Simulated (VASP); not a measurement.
# AgPdO2 (Pm) in VASP: notebook

The runs below take AgPdO2 through single point, with LDA.

All numbers are computed with VASP 6.6.1; they aren't measurements. Logs are shortened: lines on timing, memory, paths and dates and some standing lists are left out, and cuts for length are marked.

## 1. The cell of the first run

Symmetry: Pm, No. 6, monoclinic system. Conventional cell: a = 3.005 Å, b = 3.347 Å, c = 5.423 Å, α = 90.00°, β = 90.00°, γ = 90.00°. Within 3.1 Å of Ag (site symmetry m) lie 4 O at 2.17 to 2.26 Å and 2 Ag at 3.00 Å. Pd (site symmetry m) has 3 O at 1.61 to 2.10 Å within 2.1 Å. Within 2.1 Å of O (site symmetry m) lie 2 Pd at 1.61 to 2.10 Å. Within 2.6 Å of O (site symmetry m) lie 2 Pd at 2.00 to 2.21 Å and 2 Ag at 2.17 Å and 1 O at 2.54 Å.

## 2. Single point, LDA (shortest bond scaled by 0.8)

File INCAR:

```
ALGO = Normal ; EDIFF = 1E-6
ENCUT = 520 ; ISIF = 2
ISMEAR = -1 ; LASPH = True
LCHARG = True ; LELF = True
LREAL = False ; LVHAR = True
LWAVE = False ; NBANDS = 24
NELM = 80 ; PREC = Accurate
SIGMA = 0.05
```

File KPOINTS:

```
k-points
0
Gamma
  8 7 5
```

File POSCAR:

```
AgPdO2
1.0
    3.0045097400      0.0000000000      0.0000000000
    0.0000000000      3.3471709200      0.0000000000
    0.0000000000      0.0000000000      5.4231404900
Ag Pd O
1 1 2
Direct
    0.5000000000      0.5000000000      0.5000000000
   -0.0500000000      0.0000000000      0.0246042530
    0.5500000000      0.0000000000      0.2214382770
    0.5000000000      0.0000000000      0.7539574700
```

Potentials or basis: VASP PAW LDA potentials, release 64 (Ag, Pd, O).

On the command line:

```sh
$ cat potpaw_LDA.64/Ag/POTCAR potpaw_LDA.64/Pd/POTCAR potpaw_LDA.64/O/POTCAR > POTCAR
$ mpirun -np 1 vasp_std > vasp.out
```

OUTCAR:

```text
EDIFF = 1E-6
   ENCUT = 520
   ISIF = 2
   ISMEAR = -1
   LASPH = True
   LREAL = False
   NELM = 80
   PREC = Accurate

 ion  position               nearest neighbor table
   1  0.500  0.500  0.500-   4 2.17   4 2.17   3 2.26   3 2.26   2 3.36   2 3.36   2 3.49   2 3.49

   2  0.950  0.000  0.025-   3 1.61   4 2.00   3 2.10   4 2.21   1 3.36   1 3.36   1 3.49   1 3.49

   3  0.550  0.000  0.221-   2 1.61   2 2.10   1 2.26   1 2.26
   4  0.500  0.000  0.754-   2 2.00   1 2.17   1 2.17   2 2.21

  LATTYP: Found a simple orthorhombic cell.
 ALAT       =     3.0045097400
 B/A-ratio  =     1.1140489496
 C/A-ratio  =     1.8050001362

  Lattice vectors:

 A1 = (   3.0045097400,   0.0000000000,   0.0000000000)
 A2 = (   0.0000000000,   3.3471709200,   0.0000000000)
 A3 = (   0.0000000000,   0.0000000000,   5.4231404900)

Analysis of symmetry for initial positions (statically):
=====================================================================
 Subroutine PRICEL returns:
 Original cell was already a primitive cell.

 Routine SETGRP: Setting up the symmetry group for a
 simple orthorhombic supercell.

 Subroutine GETGRP returns: Found  2 space group operations
 (whereof  2 operations were pure point group operations)
 out of a pool of  8 trial point group operations.

The static configuration has the point symmetry C_1h.

Analysis of symmetry for dynamics (positions and initial velocities):
=====================================================================
 Subroutine PRICEL returns:
 Original cell was already a primitive cell.

 Routine SETGRP: Setting up the symmetry group for a
 simple orthorhombic supercell.

 Subroutine GETGRP returns: Found  2 space group operations
 (whereof  2 operations were pure point group operations)
 out of a pool of  8 trial point group operations.

The dynamic configuration has the point symmetry C_1h.

 Subroutine INISYM returns: Found  2 space group operations
 (whereof  2 operations are pure point group operations),
 and found     1 'primitive' translations

----------------------------------------------------------------------------------------

                                     Primitive cell

  volume of cell :      54.5384

  direct lattice vectors                    reciprocal lattice vectors
     3.004509740  0.000000000  0.000000000     0.332833003  0.000000000  0.000000000
     0.000000000  3.347170920  0.000000000     0.000000000  0.298759766  0.000000000
     0.000000000  0.000000000  5.423140490     0.000000000  0.000000000  0.184395002

  length of vectors
     3.004509740  3.347170920  5.423140490     0.332833003  0.298759766  0.184395002

  position of ions in fractional coordinates (direct lattice)
     0.500000000  0.500000000  0.500000000
     0.950000000  0.000000000  0.024604253
     0.550000000  0.000000000  0.221438277
     0.500000000  0.000000000  0.753957470

  ion indices of the primitive-cell ions
   primitive index   ion index
                 1           1
                 2           2
                 3           3
                 4           4

----------------------------------------------------------------------------------------

 KPOINTS: k-points

Automatic generation of k-mesh.
 Grid dimensions read from file:
 generate k-points for:    8    7    5

 Generating k-lattice:

  Cartesian coordinates                     Fractional coordinates (reciprocal lattice)
     0.041604125  0.000000000  0.000000000     0.125000000  0.000000000  0.000000000
     0.000000000  0.042679967  0.000000000     0.000000000  0.142857143  0.000000000
     0.000000000  0.000000000  0.036879000     0.000000000  0.000000000  0.200000000

  Length of vectors
     0.041604125  0.042679967  0.036879000

  Shift w.r.t. Gamma in fractional coordinates (k-lattice)
     0.000000000  0.000000000  0.000000000

 Subroutine IBZKPT returns following result:
 ===========================================

 Found     84 irreducible k-points:

 Following reciprocal coordinates:
            Coordinates               Weight
  0.000000  0.000000  0.000000      1.000000
  0.125000  0.000000  0.000000      2.000000
  0.250000  0.000000  0.000000      2.000000
  0.375000  0.000000  0.000000      2.000000
  0.500000  0.000000  0.000000      1.000000
  0.000000  0.142857  0.000000      2.000000
[... 16 lines left out ...]
  0.125000  0.000000 -0.200000      2.000000
  0.250000  0.000000  0.200000      2.000000
 [... further k-points ...]
   k-points           NKPTS =     84   k-points in BZ     NKDIM =     84   number of bands    NBANDS=     24
   number of dos      NEDOS =    301   number of ions     NIONS =      4
   total plane-waves  NPLWV =  26880
   dimension x,y,z NGX =    24 NGY =   28 NGZ =   40
   dimension x,y,z NGXF=    48 NGYF=   56 NGZF=   80
   ions per type =               1   1   2
   NGX,Y,Z   is equivalent  to a cutoff of  13.28, 13.91, 12.26 a.u.
   NGXF,Y,Z  is equivalent  to a cutoff of  26.56, 27.81, 24.52 a.u.
 SYSTEM =  unknown system
   PREC   = accura    normal or accurate (medium, high low for compatibility)
   ISTART =      0    job   : 0-new  1-cont  2-samecut
   ICHARG =      2    charge: 1-file 2-atom 10-const
   ISPIN  =      1    spin polarized calculation?
   LNONCOLLINEAR =      F non collinear calculations
   LSORBIT =      F    spin-orbit coupling
   LASPH  =      T    aspherical Exc in radial PAW
   ENCUT  =  520.0 eV  38.22 Ry    6.18 a.u.   5.59  6.22 10.08*2*pi/ulx,y,z
   NELM   =     80;   NELMIN=  2; NELMDL= -5     # of ELM steps
   EDIFF  = 0.1E-05   stopping-criterion for ELM
   LREAL  =      F    real-space projection
   EDIFFG = 0.1E-04   stopping-criterion for IOM
   NSW    =      0    number of steps for IOM
   IBRION =     -1    ionic relax: 0-MD 1-quasi-New 2-CG
   NFREE  =      0    steps in history (QN), initial steepest desc. (CG)
   ISIF   =      2    stress and relaxation
   ISYM   =      2    0-nonsym 1-usesym 2-fastsym
   POTIM  = 0.5000    time-step for ionic-motion
   TEBEG  =    0.0;   TEEND  =   0.0 temperature during run
   PSTRESS=    0.0 pullay stress
   NELECT =      33.0000    total number of electrons
   NUPDOWN=      -1.0000    fix difference up-down
   EMIN   =  10.00;   EMAX   =-10.00  energy-range for DOS
   EFERMI =   0.00;   METHOD = LEGACY
   ISMEAR =    -1;   SIGMA  =   0.05  broadening in eV -4-tet -1-fermi 0-gaus
   EFERMI_NEDOS =   21; number of points for ismear=-14 and -15
   IALGO  =     38    algorithm
   IMIX   =      4    mixing-type and parameters
     AMIX     =   0.40;   BMIX     =  1.00
     AMIX_MAG =   1.60;   BMIX_MAG =  1.00
  volume/ion in A,a.u.               =      13.63        92.01
  Fermi-wavevector in a.u.,A,eV,Ry     =   1.384667  2.616641 26.086489  1.917303
  Thomas-Fermi vector in A             =   2.509150
   LORBIT       =      0    0 simple, 1 ext, 2 COOP (PROOUT), +10 PAW based schemes
   GGA     = CA    functional components
   LHFCALC =     F    Hartree Fock is set to
   AEXX    =    0.0000 exact exchange contribution
   IVDW    =     0    specifies the selected vdW correction
   LEPSILON=     F    determine dielectric tensor
   LRPA    =     F    only Hartree local field effects (RPA)
 non-spin polarized calculation
  energy-cutoff  :      520.00
  volume of cell :       54.54
 maximum number of plane-waves:      1491
 NGX is ok and might be reduce to    24
   NGX = 11   NGY = 13   NGZ = 21

 number of electron      32.9999999 magnetization

 Free energy of the ion-electron system (eV)
  ---------------------------------------------------
  ext. energy  EPLUGINS =         0.00000000
  ---------------------------------------------------
  free energy    TOTEN  =       -20.97383439 eV

  energy without entropy =      -20.95905956  energy(sigma->0) =      -20.96644697

 E-fermi :   5.5514     XC(G=0): -11.6882

 val. band max:        5.5494454960   @ k =   0.3750   0.2857   0.4000
 cond. band min:       5.6193764170   @ k =   0.0000   0.4286   0.0000
 fundamental gap:      0.0699309209
 Fermi energy:         5.5513799021

 k-point     1 :       0.0000    0.0000    0.0000
  band No.  band energies     occupation
      1     -14.6385      2.00000
      2     -12.3241      2.00000
      3      -3.2179      2.00000
      4      -2.5694      2.00000
      5      -1.1471      2.00000
      6       0.3974      2.00000
[... 16 lines left out ...]
     23      18.3002      0.00000
     24      19.2814      0.00000

 k-point     2 :       0.1250    0.0000    0.0000
  band No.  band energies     occupation
      1     -14.5757      2.00000
      2     -12.3328      2.00000
      3      -3.0157      2.00000
      4      -2.4634      2.00000
      5      -1.1162      2.00000
      6       0.3420      2.00000
[... 16 lines left out ...]
     23      18.0290      0.00000
     24      19.3246      0.00000

 k-point     3 :       0.2500    0.0000    0.0000
  band No.  band energies     occupation
      1     -14.4389      2.00000
      2     -12.3288      2.00000
      3      -2.5009      2.00000
      4      -2.1732      2.00000
      5      -1.0635      2.00000
      6      -0.0319      2.00000
[... 16 lines left out ...]
     23      18.1151      0.00000
     24      18.7839      0.00000
[... 514 lines left out ...]
 k-point    23 :       0.1250    0.0000   -0.2000
  band No.  band energies     occupation
      1     -14.5467      2.00000
      2     -12.3886      2.00000
      3      -2.8100      2.00000
      4      -2.4347      2.00000
      5      -1.0527      2.00000
      6       0.1623      2.00000
[... 16 lines left out ...]
     23      18.1062      0.00000
     24      19.1260      0.00000

 k-point    24 :       0.2500    0.0000    0.2000
  band No.  band energies     occupation
      1     -14.4385      2.00000
      2     -12.3268      2.00000
      3      -2.7493      2.00000
      4      -1.9437      2.00000
      5      -1.1387      2.00000
      6       0.1811      2.00000
[... 16 lines left out ...]
     23      17.3005      0.00000
     24      18.8368      0.00000

 [... further k-points ...]

------------------------ aborting loop because EDIFF is reached ----------------------------------------

  FORCE on cell =-STRESS in cart. coord.  units (eV):
  Direction    XX          YY          ZZ          XY          YZ          ZX
  --------------------------------------------------------------------------------------
  -------------------------------------------------------------------------------------
  Total        7.9365765     -2.0771286      5.3199707      0.0000000      0.0000000     -8.1091801
  in kB      233.1532255    -61.0199161    156.2850598      0.0000000      0.0000000   -238.2238100
  external PRESSURE =     109.4727897 kB  Pullay stress =       0.0000000 kB

 VOLUME and BASIS-vectors are now :
 -----------------------------------------------------------------------------
  energy-cutoff  :      520.00
  volume of cell :       54.54
      direct lattice vectors                 reciprocal lattice vectors
     3.004509740  0.000000000  0.000000000     0.332833003  0.000000000  0.000000000
     0.000000000  3.347170920  0.000000000     0.000000000  0.298759766  0.000000000
     0.000000000  0.000000000  5.423140490     0.000000000  0.000000000  0.184395002

 POSITION                                       TOTAL-FORCE (eV/Angst)
 -----------------------------------------------------------------------------------
      1.50225      1.67359      2.71157         0.258320      0.000000      0.275959
      2.85428      0.00000      0.13343        10.255042      0.000000     -9.832701
      1.65248      0.00000      1.20089        -9.345083      0.000000      8.946353
      1.50225      0.00000      4.08882        -1.168279      0.000000      0.610389
 -----------------------------------------------------------------------------------
    total drift:                                0.000088      0.000000      0.000145

  FREE ENERGIE OF THE ION-ELECTRON SYSTEM (eV)
  ---------------------------------------------------
  free  energy   TOTEN  =       -20.9738343855 eV

  energy  without entropy=      -20.9590595588  energy(sigma->0) =      -20.96644697
```

It took 96 s on 1 thread of Intel Xeon Platinum 8259CL at 2.50GHz (Skylake/Cascade Lake), shared host; peak memory 0.23 GiB.

Results:

| Property | Result |
| --- | --- |
| Free energy | -20.9738 eV |
| Pressure | 10.9 GPa |
| Largest force | 14.207 eV/Å |
| Band gap on the k mesh | zero (an odd number of electrons rules out a gap without spin polarisation) |

Forces in eV/Å, atoms in the order of the input:
```
Ag   0.258  0.000  0.276
Pd  10.255  0.000 -9.833
O   -9.345  0.000  8.946
O   -1.168  0.000  0.610
```

Stress tensor (GPa, compression positive):
```
 23.32   0.00 -23.82
  0.00  -6.10   0.00
-23.82   0.00  15.63
```

Caveat: the cell differs from its parent crystal (shortest bond scaled by 0.8); the stress differs along the axes, from -6 to 23 GPa; an odd number of electrons without spin polarisation forces a metal; a magnetic or distorted state may lie lower.

## 3. Single point, LDA (shortest bond scaled by 0.7)

File INCAR:

```
SYSTEM = AgPdO2
ALGO = Normal ; EDIFF = 1E-6
ENCUT = 520 ; ISIF = 2
ISMEAR = -1 ; LASPH = .True.
LCHARG = .True. ; LELF = .True.
LREAL = .False. ; LVHAR = .True.
LWAVE = .False. ; NBANDS = 24
NELM = 100 ; PREC = Accurate
SIGMA = 0.05
```

File KPOINTS:

```
k-points
0
Gamma
  8 7 5
  0 0 0
```

File POSCAR:

```
AgPdO2
1.0
    3.0045097400      0.0000000000      0.0000000000
    0.0000000000      3.3471709200      0.0000000000
    0.0000000000      0.0000000000      5.4231404900
Ag Pd O
1 1 2
Direct
    0.5000000000      0.5000000000      0.5000000000
   -0.0750000000      0.0000000000      0.0369063795
    0.5750000000      0.0000000000      0.2091361505
    0.5000000000      0.0000000000      0.7539574700
```

Potentials or basis: VASP PAW LDA potentials, release 64 (Ag, Pd, O).

On the command line:

```sh
$ cat potpaw_LDA.64/Ag/POTCAR potpaw_LDA.64/Pd/POTCAR potpaw_LDA.64/O/POTCAR > POTCAR
$ mpirun -np 1 vasp_std > vasp.out
```

Wall time 91 s (1 thread of Intel Xeon Platinum 8259CL at 2.50GHz (Skylake/Cascade Lake), shared host); peak memory 0.23 GiB.

Results (log left out):

| Property | Result |
| --- | --- |
| Free energy | -16.4149 eV |
| Pressure | 42.2 GPa |
| Largest force | 35.500 eV/Å |
| Band gap on the k mesh | zero (an odd number of electrons rules out a gap without spin polarisation) |

Forces in eV/Å, atoms in the order of the input:
```
Ag    0.198   0.000   0.536
Pd   25.813   0.000 -24.371
O   -24.839   0.000  23.400
O    -1.172   0.000   0.436
```

Stress tensor (GPa, compression positive):
```
 73.87   0.00 -62.55
  0.00  -2.60   0.00
-62.55   0.00  55.30
```

Levels at points of the mesh, in eV from the Fermi level:
```csv
k point,band 12,band 13,band 14,band 15,band 16,band 17,band 18,band 19,band 20,band 21
"(0.00, 0.00, 0.00)",-3.08,-2.67,-2.19,-2.16,-0.05,0.29,0.67,2.69,5.04,7.30
"(0.50, 0.00, 0.00)",-3.48,-3.07,-2.41,-1.68,-0.75,0.25,1.04,3.40,4.79,6.92
```

Caveat: the cell differs from its parent crystal (shortest bond scaled by 0.7); atoms lie so close that the PAW spheres overlap strongly, which falsifies energies and pressures; the stress differs along the axes, from -3 to 74 GPa; an odd number of electrons without spin polarisation forces a metal; a magnetic or distorted state may lie lower.

[end of part 1 of 2]

The gap in the log of VASP goes by the Fermi energy; the results here count the filled bands.